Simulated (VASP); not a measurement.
# Zn32S31 (a cell with a defect) in VASP: single point with PBEsol

Aim: the single point of Zn32S31 (a cell with a defect) with PBEsol.

Everything below comes from runs of VASP 6.6.1. Logs are shortened: lines on timing, memory, paths and dates and some standing lists are left out, and cuts for length are marked.

## (1) The cell of the first run

The cell holds a defect, 63 atoms: a = 10.713 Å, b = 10.713 Å, c = 10.713 Å, α = 90.00°, β = 90.00°, γ = 90.00°.

## (2) Single point, PBEsol

File INCAR:

```
SYSTEM = Zn32S31
PREC = Accurate
ENCUT = 400
EDIFF = 1E-6
ISMEAR = -1
SIGMA = 0.05
LREAL = Auto
LASPH = .True.
NELM = 120
ALGO = Normal
ISIF = 2
LWAVE = .False.
LCHARG = .False.
GGA = PS
NBANDS = 322
NELECT = 569.0
ISYM = 0
GGA_COMPAT = .False.
```

File KPOINTS:

```
Automatic mesh
0
Gamma
  1 1 1
  0.25 0.25 0.25
```

File POSCAR:

```
Zn32S31
1.0
   10.7125360000      0.0000000000      0.0000000000
    0.0000000000     10.7125360000      0.0000000000
    0.0000000000      0.0000000000     10.7125360000
Zn S
32 31
Direct
    0.0003140000      0.0003580000      0.0006610000
    0.0004110000      0.0004120000      0.4996310000
    0.0005030000      0.4990770000      0.0005990000
    0.0011540000      0.5000830000      0.5005400000
    0.4993100000      0.0005190000      0.0009170000
    0.5001170000      0.0014250000      0.5008350000
    0.5004340000      0.5003170000      0.0017390000
    0.4897140000      0.4893220000      0.4898180000
    0.2497980000      0.2497500000      0.0004430000
    0.2491500000      0.2494810000      0.4993430000
    0.2496240000      0.7507130000      0.0008960000
    0.2486180000      0.7496940000      0.5006990000
    0.7503950000      0.2499500000      0.0005690000
    0.7500150000      0.2485310000      0.5006730000
    0.7500830000      0.7503030000      0.0019010000
    0.7591290000      0.7587060000      0.4914000000
    0.2497330000      0.0001760000      0.2500970000
    0.2497090000      0.0006500000      0.7509200000
    0.2494740000      0.4990450000      0.2495270000
    0.2487120000      0.5002270000      0.7499740000
    0.7505250000      0.0002770000      0.2502020000
    0.7501200000      0.0014890000      0.7504620000
    0.7499060000      0.5001890000      0.2490600000
    0.7583670000      0.4918670000      0.7586000000
    0.0000750000      0.2497400000      0.2499720000
    0.0002580000      0.2498360000      0.7506170000
    0.0006170000      0.7504240000      0.2498990000
    0.0014160000      0.7500300000      0.7503660000
    0.4989800000      0.2491160000      0.2495390000
    0.5006810000      0.2488080000      0.7501490000
    0.5004400000      0.7498010000      0.2492030000
    0.4908110000      0.7592760000      0.7598900000
    0.1249620000      0.1248730000      0.1252000000
    0.1248160000      0.1248340000      0.6253140000
    0.1248460000      0.6248450000      0.1250090000
    0.1247010000      0.6247400000      0.6251840000
    0.6252110000      0.1247920000      0.1251840000
    0.6249940000      0.1246910000      0.6252130000
    0.6250150000      0.6249190000      0.1252520000
    0.3750440000      0.3748220000      0.1248870000
    0.3749450000      0.3747600000      0.6265590000
    0.3750420000      0.8745790000      0.1253700000
    0.3751510000      0.8743610000      0.6238630000
    0.8746500000      0.3749480000      0.1251410000
    0.8742370000      0.3752280000      0.6238140000
    0.8750030000      0.8749110000      0.1254350000
    0.8746080000      0.8745560000      0.6268100000
    0.3748250000      0.1246280000      0.3753510000
    0.3751470000      0.1249600000      0.8749830000
    0.3749500000      0.6262300000      0.3753110000
    0.3750930000      0.6232910000      0.8748280000
    0.8747310000      0.1248250000      0.3752720000
    0.8748800000      0.1251280000      0.8752480000
    0.8745210000      0.6233040000      0.3754350000
    0.8745600000      0.6265490000      0.8749700000
    0.1245570000      0.3749570000      0.3750650000
    0.1249510000      0.3748220000      0.8748720000
    0.1249050000      0.8745830000      0.3753290000
    0.1249530000      0.8749100000      0.8751270000
    0.6262680000      0.3745730000      0.3750660000
    0.6235380000      0.3755090000      0.8745820000
    0.6234910000      0.8744220000      0.3758510000
    0.6266060000      0.8747080000      0.8751100000
```

Potentials or basis: VASP PAW PBE potentials, release 64 (Zn, S).

Command:

```
$ cat potpaw_PBE.64/Zn/POTCAR potpaw_PBE.64/S/POTCAR > POTCAR
$ mpirun -np 1 vasp_std > vasp.out
```

OUTCAR:

```text
SYSTEM = Zn32S31
   PREC = Accurate
   ENCUT = 400
   EDIFF = 1E-6
   ISMEAR = -1
   LREAL = Auto
   LASPH = .True.
   NELM = 120
   ISIF = 2
   GGA = PS
   NELECT = 569.0
   ISYM = 0

 ion  position               nearest neighbor table
   1  0.000  0.000  0.001-  33 2.31  46 2.32  53 2.32  59 2.32
   2  0.000  0.000  0.500-  52 2.32  34 2.32  58 2.32  47 2.34
   3  0.001  0.499  0.001-  57 2.32  35 2.32  44 2.32  55 2.34
   4  0.001  0.500  0.501-  36 2.31  56 2.31  54 2.32  45 2.32
   5  0.499  0.001  0.001-  37 2.32  49 2.32  42 2.32  63 2.34
   6  0.500  0.001  0.501-  38 2.30  48 2.31  43 2.32  62 2.32
   7  0.500  0.500  0.002-  39 2.31  40 2.31  61 2.32  51 2.32
   8  0.490  0.489  0.490-  60 2.27  41 2.27  50 2.27
   9  0.250  0.250  0.000-  33 2.32  40 2.32  57 2.32  49 2.32
  10  0.249  0.249  0.499-  56 2.32  48 2.32  34 2.32  41 2.34
  11  0.250  0.751  0.001-  42 2.31  59 2.32  35 2.32  51 2.34
  12  0.249  0.750  0.501-  36 2.31  58 2.31  43 2.32  50 2.32
  13  0.750  0.250  0.001-  44 2.31  53 2.32  37 2.32  61 2.34
  14  0.750  0.249  0.501-  38 2.31  52 2.31  45 2.31  60 2.32
  15  0.750  0.750  0.002-  46 2.31  39 2.31  63 2.32  55 2.32
  16  0.759  0.759  0.491-  47 2.27  54 2.27  62 2.28
  17  0.250  0.000  0.250-  33 2.32  48 2.32  42 2.32  58 2.32
  18  0.250  0.001  0.751-  49 2.31  34 2.32  59 2.32  43 2.34
  19  0.249  0.499  0.250-  40 2.32  56 2.32  35 2.32  50 2.34
  20  0.249  0.500  0.750-  36 2.31  57 2.31  51 2.32  41 2.32
  21  0.751  0.000  0.250-  52 2.31  46 2.32  37 2.32  62 2.34
  22  0.750  0.001  0.750-  53 2.31  38 2.31  63 2.32  47 2.32
  23  0.750  0.500  0.249-  39 2.31  44 2.31  54 2.31  60 2.32
  24  0.758  0.492  0.759-  61 2.28  55 2.28  45 2.28
  25  0.000  0.250  0.250-  33 2.32  56 2.32  44 2.32  52 2.32
  26  0.000  0.250  0.751-  57 2.31  53 2.32  34 2.32  45 2.34
  27  0.001  0.750  0.250-  58 2.31  46 2.32  35 2.32  54 2.34
  28  0.001  0.750  0.750-  59 2.31  36 2.31  47 2.32  55 2.32
  29  0.499  0.249  0.250-  40 2.32  48 2.32  37 2.32  60 2.34
  30  0.501  0.249  0.750-  38 2.31  61 2.31  49 2.31  41 2.32
  31  0.500  0.750  0.249-  39 2.31  42 2.31  62 2.32  50 2.32
  32  0.491  0.759  0.760-  63 2.27  51 2.27  43 2.28
  33  0.125  0.125  0.125-   1 2.31  17 2.32   9 2.32  25 2.32
  34  0.125  0.125  0.625-   2 2.32  18 2.32  26 2.32  10 2.32
  35  0.125  0.625  0.125-   3 2.32  27 2.32  11 2.32  19 2.32
  36  0.125  0.625  0.625-   4 2.31  20 2.31  12 2.31  28 2.31
  37  0.625  0.125  0.125-   5 2.32  21 2.32  29 2.32  13 2.32
  38  0.625  0.125  0.625-   6 2.30  30 2.31  14 2.31  22 2.31
[... 23 lines left out ...]
  62  0.623  0.874  0.376-  16 2.28  31 2.32   6 2.32  21 2.34
  63  0.627  0.875  0.875-  32 2.27  15 2.32  22 2.32   5 2.34

IMPORTANT INFORMATION: All symmetrisations will be switched off!
NOSYMM: (Re-)initialisation of all symmetry stuff for point group C_1.

----------------------------------------------------------------------------------------

                                     Primitive cell

  volume of cell :    1229.3538

  direct lattice vectors                    reciprocal lattice vectors
    10.712536000  0.000000000  0.000000000     0.093348578  0.000000000  0.000000000
     0.000000000 10.712536000  0.000000000     0.000000000  0.093348578  0.000000000
     0.000000000  0.000000000 10.712536000     0.000000000  0.000000000  0.093348578

  length of vectors
    10.712536000 10.712536000 10.712536000     0.093348578  0.093348578  0.093348578

  position of ions in fractional coordinates (direct lattice)
     0.000314000  0.000358000  0.000661000
     0.000411000  0.000412000  0.499631000
     0.000503000  0.499077000  0.000599000
     0.001154000  0.500083000  0.500540000
     0.499310000  0.000519000  0.000917000
     0.500117000  0.001425000  0.500835000
[... 55 lines left out ...]
     0.623491000  0.874422000  0.375851000
     0.626606000  0.874708000  0.875110000

  ion indices of the primitive-cell ions
   primitive index   ion index
                 1           1
                 2           2
                 3           3
                 4           4
                 5           5
                 6           6
[... 55 lines left out ...]
                62          62
                63          63

----------------------------------------------------------------------------------------

 KPOINTS: Automatic mesh

Automatic generation of k-mesh.
 Grid dimensions read from file:
 generate k-points for:    1    1    1

 Generating k-lattice:

  Cartesian coordinates                     Fractional coordinates (reciprocal lattice)
     0.093348578  0.000000000  0.000000000     1.000000000  0.000000000  0.000000000
     0.000000000  0.093348578  0.000000000     0.000000000  1.000000000  0.000000000
     0.000000000  0.000000000  0.093348578     0.000000000  0.000000000  1.000000000

  Length of vectors
     0.093348578  0.093348578  0.093348578

  Shift w.r.t. Gamma in fractional coordinates (k-lattice)
     0.250000000  0.250000000  0.250000000

 Subroutine IBZKPT returns following result:
 ===========================================

 Found      4 irreducible k-points:

 Following reciprocal coordinates:
            Coordinates               Weight
  0.250000  0.250000  0.250000      2.000000
 -0.250000  0.250000  0.250000      2.000000
 -0.250000 -0.250000  0.250000      2.000000
  0.250000 -0.250000  0.250000      2.000000
   k-points           NKPTS =      4   k-points in BZ     NKDIM =      4   number of bands    NBANDS=    322
   number of dos      NEDOS =    301   number of ions     NIONS =     63
   total plane-waves  NPLWV = 343000
   dimension x,y,z NGX =    70 NGY =   70 NGZ =   70
   dimension x,y,z NGXF=   140 NGYF=  140 NGZF=  140
   ions per type =              32  31
   NGX,Y,Z   is equivalent  to a cutoff of  10.86, 10.86, 10.86 a.u.
   NGXF,Y,Z  is equivalent  to a cutoff of  21.73, 21.73, 21.73 a.u.
 SYSTEM =  Zn32S31
   PREC   = accura    normal or accurate (medium, high low for compatibility)
   ISTART =      0    job   : 0-new  1-cont  2-samecut
   ICHARG =      2    charge: 1-file 2-atom 10-const
   ISPIN  =      1    spin polarized calculation?
   LNONCOLLINEAR =      F non collinear calculations
   LSORBIT =      F    spin-orbit coupling
   LASPH  =      T    aspherical Exc in radial PAW
   ENCUT  =  400.0 eV  29.40 Ry    5.42 a.u.  17.47 17.47 17.47*2*pi/ulx,y,z
   NELM   =    120;   NELMIN=  2; NELMDL= -5     # of ELM steps
   EDIFF  = 0.1E-05   stopping-criterion for ELM
   LREAL  =      T    real-space projection
   EDIFFG = 0.1E-04   stopping-criterion for IOM
   NSW    =      0    number of steps for IOM
   IBRION =     -1    ionic relax: 0-MD 1-quasi-New 2-CG
   NFREE  =      0    steps in history (QN), initial steepest desc. (CG)
   ISIF   =      2    stress and relaxation
   ISYM   =      0    0-nonsym 1-usesym 2-fastsym
   POTIM  = 0.5000    time-step for ionic-motion
   TEBEG  =    0.0;   TEEND  =   0.0 temperature during run
   PSTRESS=    0.0 pullay stress
   NELECT =     569.0000    total number of electrons
   NUPDOWN=      -1.0000    fix difference up-down
   EMIN   =  10.00;   EMAX   =-10.00  energy-range for DOS
   EFERMI =   0.00;   METHOD = LEGACY
   ISMEAR =    -1;   SIGMA  =   0.05  broadening in eV -4-tet -1-fermi 0-gaus
   EFERMI_NEDOS =   21; number of points for ismear=-14 and -15
   IALGO  =     38    algorithm
   IMIX   =      4    mixing-type and parameters
     AMIX     =   0.40;   BMIX     =  1.00
     AMIX_MAG =   1.60;   BMIX_MAG =  1.00
  volume/ion in A,a.u.               =      19.51       131.68
  Fermi-wavevector in a.u.,A,eV,Ry     =   1.266349  2.393052 21.818832  1.603639
  Thomas-Fermi vector in A             =   2.399554
   LORBIT       =      0    0 simple, 1 ext, 2 COOP (PROOUT), +10 PAW based schemes
   GGA     = PS    functional components
   LHFCALC =     F    Hartree Fock is set to
   AEXX    =    0.0000 exact exchange contribution
   IVDW    =     0    specifies the selected vdW correction
   LEPSILON=     F    determine dielectric tensor
   LRPA    =     F    only Hartree local field effects (RPA)
 non-spin polarized calculation
  energy-cutoff  :      400.00
  volume of cell :     1229.35
 maximum number of plane-waves:     22331
 NGX is ok and might be reduce to    70

 number of electron     569.0000079 magnetization

 Free energy of the ion-electron system (eV)
  ---------------------------------------------------
  ext. energy  EPLUGINS =         0.00000000
  ---------------------------------------------------
  free energy    TOTEN  =      -237.47565087 eV

  energy without entropy =     -237.40634242  energy(sigma->0) =     -237.44099665

 E-fermi :   3.5318     XC(G=0):  -9.8777

 val. band max:        3.5314331097   @ k =  -0.2500   0.2500   0.2500
 cond. band min:       3.5322288611   @ k =  -0.2500  -0.2500   0.2500
 fundamental gap:      0.0007957514
 Fermi energy:         3.5317913902

 k-point     1 :       0.2500    0.2500    0.2500
  band No.  band energies     occupation
      1     -11.0994      2.00000
      2     -10.8278      2.00000
      3     -10.8272      2.00000
      4     -10.7712      2.00000
      5     -10.5877      2.00000
      6     -10.5868      2.00000
[... 1185 lines left out ...]
    295       6.1323      0.00000
    296       6.1941      0.00000
 [bands above 296 left out]

------------------------ aborting loop because EDIFF is reached ----------------------------------------

  FORCE on cell =-STRESS in cart. coord.  units (eV):
  Direction    XX          YY          ZZ          XY          YZ          ZX
  --------------------------------------------------------------------------------------
  -------------------------------------------------------------------------------------
  Total       -7.9254298     -7.9342956     -7.9259672      0.3669780      0.4053370      0.3894158
  in kB      -10.3289582    -10.3405127    -10.3296587      0.4782707      0.5282627      0.5075131
  external PRESSURE =     -10.3330432 kB  Pullay stress =       0.0000000 kB

 VOLUME and BASIS-vectors are now :
 -----------------------------------------------------------------------------
  energy-cutoff  :      400.00
  volume of cell :     1229.35
      direct lattice vectors                 reciprocal lattice vectors
    10.712536000  0.000000000  0.000000000     0.093348578  0.000000000  0.000000000
     0.000000000 10.712536000  0.000000000     0.000000000  0.093348578  0.000000000
     0.000000000  0.000000000 10.712536000     0.000000000  0.000000000  0.093348578

 POSITION                                       TOTAL-FORCE (eV/Angst)
 -----------------------------------------------------------------------------------
      0.00336      0.00384      0.00708        -0.016666     -0.016380     -0.022791
      0.00440      0.00441      5.35232        -0.011643     -0.019162      0.014689
      0.00539      5.34638      0.00642        -0.022352      0.022695     -0.019399
      0.01236      5.35716      5.36205        -0.004564     -0.017345     -0.016921
      5.34888      0.00556      0.00982         0.013359     -0.016557     -0.014770
      5.35752      0.01527      5.36521        -0.016259     -0.018410     -0.027230
[... 55 lines left out ...]
      6.67917      9.36728      4.02632        -0.013101      0.022229      0.002105
      6.71254      9.37034      9.37465        -0.000582      0.018902      0.012024
 -----------------------------------------------------------------------------------
    total drift:                               -0.006758     -0.006798     -0.015551

  FREE ENERGIE OF THE ION-ELECTRON SYSTEM (eV)
  ---------------------------------------------------
  free  energy   TOTEN  =      -237.4756508683 eV

  energy  without entropy=     -237.4063424248  energy(sigma->0) =     -237.44099665
```

Wall time 2.1 h (1 thread of Intel Xeon 8259CL, shared host); peak memory 1.1 GiB.

What came out:

- Free energy: -237.4757 eV
- Largest force: 0.043 eV/Å

Forces on the atoms (eV/Å):
```
Zn  -0.017 -0.016 -0.023
Zn  -0.012 -0.019  0.015
Zn  -0.022  0.023 -0.019
Zn  -0.005 -0.017 -0.017
Zn   0.013 -0.017 -0.015
Zn  -0.016 -0.018 -0.027
Zn  -0.023 -0.016 -0.013
Zn   0.020  0.023  0.020
Zn  -0.008 -0.011 -0.022
Zn  -0.003 -0.010  0.018
Zn  -0.008 -0.028 -0.025
Zn  -0.020 -0.006 -0.020
Zn  -0.016 -0.017 -0.013
Zn  -0.017 -0.018 -0.026
Zn  -0.003 -0.028 -0.002
Zn  -0.021 -0.015  0.025
Zn  -0.007 -0.024 -0.006
Zn  -0.009 -0.023 -0.019
Zn  -0.007  0.021 -0.002
Zn  -0.021 -0.021 -0.003
Zn  -0.020 -0.014 -0.014
Zn  -0.005 -0.003 -0.012
Zn  -0.013 -0.022 -0.022
Zn  -0.010  0.027 -0.015
Zn  -0.016 -0.011 -0.010
Zn  -0.010 -0.018 -0.009
Zn  -0.018 -0.021 -0.006
Zn  -0.001 -0.014 -0.008
Zn   0.023 -0.009 -0.002
Zn  -0.032 -0.027 -0.008
Zn  -0.020 -0.006 -0.019
Zn   0.017 -0.022 -0.022
S    0.012  0.016  0.014
S    0.004  0.012 -0.009
S    0.011 -0.004  0.011
S    0.009  0.017  0.015
S   -0.013  0.009  0.006
S    0.015  0.019  0.020
S    0.013  0.017  0.008
S    0.006  0.015  0.021
S   -0.001 -0.001  0.024
S    0.013  0.024  0.004
S    0.006  0.024 -0.003
S    0.018  0.012  0.006
S    0.024  0.016 -0.012
S    0.009  0.012  0.018
S    0.014  0.018  0.009
S    0.012  0.018  0.007
S    0.013  0.008  0.016
S   -0.001  0.018 -0.003
S    0.008  0.002  0.030
S    0.019  0.008  0.011
S    0.012  0.014  0.007
S    0.025 -0.001  0.005
S    0.012  0.001  0.013
S    0.023  0.010  0.013
S    0.006  0.015  0.014
S    0.007  0.018  0.011
S    0.023  0.015  0.016
S    0.032  0.002  0.003
S   -0.009  0.005  0.028
S   -0.013  0.022  0.002
S   -0.001  0.019  0.012
```

Caveat: the cell carries a net charge on a neutralising background, which shifts energy and pressure; the cell is charged against a uniform background, so pressure and absolute levels hang on convention; the PAW data sets were made with another functional, which shifts forces and pressure a little; an odd number of electrons without spin polarisation forces a metal; a magnetic or distorted state may lie lower.
